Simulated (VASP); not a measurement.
Set up this calculation in VASP 6.6.1, as the native input.

| Property | Result |
| --- | --- |
| Task | single point |
| Functional | r2SCAN |
| Potentials or basis | VASP PAW PBE potentials, release 64 (Zn, O_h) |
| Cutoff | 1480 eV |
| k mesh | 9 × 9 × 5 |
| Occupations | gaussian, width 0.02 eV |
| Spin | no spin polarisation |
| Dipole correction | no |
| Further INCAR settings | ALGO = Normal; EDIFF = 1e-06; NBANDS = 26 |

The system is ZnO.

```
Zn O
1.0
     3.10667    0.00000    0.00000
    -1.55333    2.69045    0.00000
     0.00000    0.00000    5.41323
Zn O
2 2
Cartesian
  0.0000 1.7936 0.0611
  1.5533 0.8968 2.7677
  0.0000 1.7936 2.0073
  1.5533 0.8968 4.7139
```

The input as run:

POSCAR

```
ZnO
1.0
    3.1066653462      0.0000000000      0.0000000000
   -1.5533326731      2.6904511108      0.0000000000
    0.0000000000      0.0000000000      5.4132338980
Zn O
2 2
Direct
    0.3333333333      0.6666666667      0.0112839937
    0.6666666667      0.3333333333      0.5112839937
    0.3333333333      0.6666666667      0.3708160063
    0.6666666667      0.3333333333      0.8708160063
```

INCAR.step1

```
PREC = Accurate ; ENCUT = 1480
ISMEAR = 0 ; SIGMA = 0.02
LREAL = False ; LASPH = True
NELM = 120 ; NBANDS = 26
GGA = PE ; ALGO = Normal
EDIFF = 1E-5 ; LWAVE = True
LCHARG = False ; GGA_COMPAT = False
```

INCAR.step2

```
PREC = Accurate ; ENCUT = 1480
EDIFF = 1E-6 ; ISMEAR = 0
SIGMA = 0.02 ; LREAL = False
LASPH = True ; NELM = 120
ALGO = Normal ; ISIF = 2
LWAVE = False ; LCHARG = True
METAGGA = R2SCAN ; LMIXTAU = True
LELF = True ; LVHAR = True
NBANDS = 26 ; ISTART = 1
GGA_COMPAT = False
```

KPOINTS

```
regular mesh
0
Gamma
  9 9 5
```

Potentials or basis: VASP PAW PBE potentials, release 64 (Zn, O_h).

Command:

```bash
$ cat potpaw_PBE.64/Zn/POTCAR potpaw_PBE.64/O_h/POTCAR > POTCAR
$ cp INCAR.step1 INCAR
$ mpirun -np 1 vasp_std > vasp.out
$ cp INCAR.step2 INCAR
$ mpirun -np 1 vasp_std > vasp.out
```

It gave:

The pressure is 7.3 GPa, the largest force is 0.015 eV/Å and the band gap on the k mesh is 1.17 eV.

Caveat: the stress differs along the axes, from 1 to 10 GPa; the PAW data sets were made with another functional, which shifts forces and pressure a little.

It took 8.2 min on 1 thread of Intel(R) Xeon(R) 6975P-C (Granite Rapids) (shared host), peak memory 0.47 GiB.
